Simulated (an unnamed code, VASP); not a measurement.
**N: VASP beside the unnamed code**

INCAR

```
SYSTEM = N
PREC     = Accurate       ! precision mode
ENCUT    = 1330           ! plane-wave cutoff, eV
EDIFF    = 1E-6           ! SCF threshold, eV
ISMEAR   = -1             ! smearing method
SIGMA    = 0.02           ! smearing width, eV
LREAL    = .False.        ! projectors in reciprocal space
LASPH    = .True.         ! aspherical terms in the spheres
NELM     = 120            ! most SCF steps
ALGO     = Normal         ! electronic algorithm
ISIF     = 2              ! what is computed and relaxed
LWAVE    = .False.        ! write WAVECAR
LCHARG   = .False.        ! write CHGCAR
GGA      = PE             ! functional
NBANDS   = 30             ! bands
GGA_COMPAT= .False.
```

File KPOINTS:

```
Automatic mesh
0
Gamma
  6 6 6
  0 0 0
```

Contents of POSCAR:

```
N
1.0
    5.4776496753      0.0000000000      0.0000000000
    0.0000000000      5.4776496753      0.0000000000
    0.0000000000      0.0000000000      5.4776496753
N
8
Direct
    0.0576092872      0.0576092872      0.0576092872
    0.4423907128      0.9423907128      0.5576092872
    0.5576092872      0.4423907128      0.9423907128
    0.9423907128      0.5576092872      0.4423907128
    0.9423907128      0.9423907128      0.9423907128
    0.5576092872      0.0576092872      0.4423907128
    0.4423907128      0.5576092872      0.0576092872
    0.0576092872      0.4423907128      0.5576092872
```

Input for the unnamed code:

```yaml
crystal:
  lattice:
    - [5.4776496753, 0.0, 0.0]
    - [0.0, 5.4776496753, 0.0]
    - [0.0, 0.0, 5.4776496753]
  atoms:
    - { symbol: "N", position: [0.0576092872, 0.0576092872, 0.0576092872] }
    - { symbol: "N", position: [0.4423907128, 0.9423907128, 0.5576092872] }
    - { symbol: "N", position: [0.5576092872, 0.4423907128, 0.9423907128] }
    - { symbol: "N", position: [0.9423907128, 0.5576092872, 0.4423907128] }
    - { symbol: "N", position: [0.9423907128, 0.9423907128, 0.9423907128] }
    - { symbol: "N", position: [0.5576092872, 0.0576092872, 0.4423907128] }
    - { symbol: "N", position: [0.4423907128, 0.5576092872, 0.0576092872] }
    - { symbol: "N", position: [0.0576092872, 0.4423907128, 0.5576092872] }
kpoints:
  mp_grid: { grid: [6, 6, 6] }
  band_path:
    path:
      - [[0.0, 0.0, 0.0], [-1.784108987705e-50, 0.5, -5.123728099042e-68], [0.5, 0.5, 6.885458237211e-35], [0.0, 0.0, 0.0], [0.5, 0.5, 0.5], [-1.784108987705e-50, 0.5, -5.123728099042e-68]]
      - [[0.5, 0.5, 0.5], [0.5, 0.5, 6.885458237211e-35], [0.5, 6.812208681496e-34, 6.885458237211e-35]]
    npoints: 10
hamiltonian:
  xc: pbe
scf:
  occupations: { method: fermi_dirac, width: 0.02 }
  n_extra_bands: 6
output:
  forces: true
  stress: true
  eigenvalues: true
```

Alike in both runs: task single point; functional PBE; k mesh 6 × 6 × 6; occupations fermi-dirac, width 0.02 eV; no spin polarisation.

```csv
,VASP,unnamed code
version,VASP 6.6.1,unnamed code
potentials or method,"VASP PAW PBE potentials, release 64 (N_h)","plane waves, PAW"
plane-wave cutoff (eV),1330,420
valence electrons in the cell,40,40
```

|  | VASP | unnamed code | unnamed code less VASP |
| --- | --- | --- | --- |
| gap on the k mesh at the Fermi level (eV) | 7.36 | 7.35 | -0.007 |
| pressure (GPa) | 2.6 | 2.7 | +0.05 |
| rms of the force components (eV/Å) | 0.711 | 0.669 | -0.0416 |

Atom by atom the forces differ by 0.042 eV/Å (rms over components).

How long it took:

- unnamed code: 3.3 s of wall time on 4 threads of an Arm Neoverse V1, started by `dft run input.yaml --threads 4 --pin off --max-ram 5529MiB --backend cpu --events-out ev --progress --plain --runs-dir out`.

Each time is that of a single run on a shared host, so it is rough. A time includes anything else that the run computed. The unnamed code was a development build. These times show the scale of the cost.
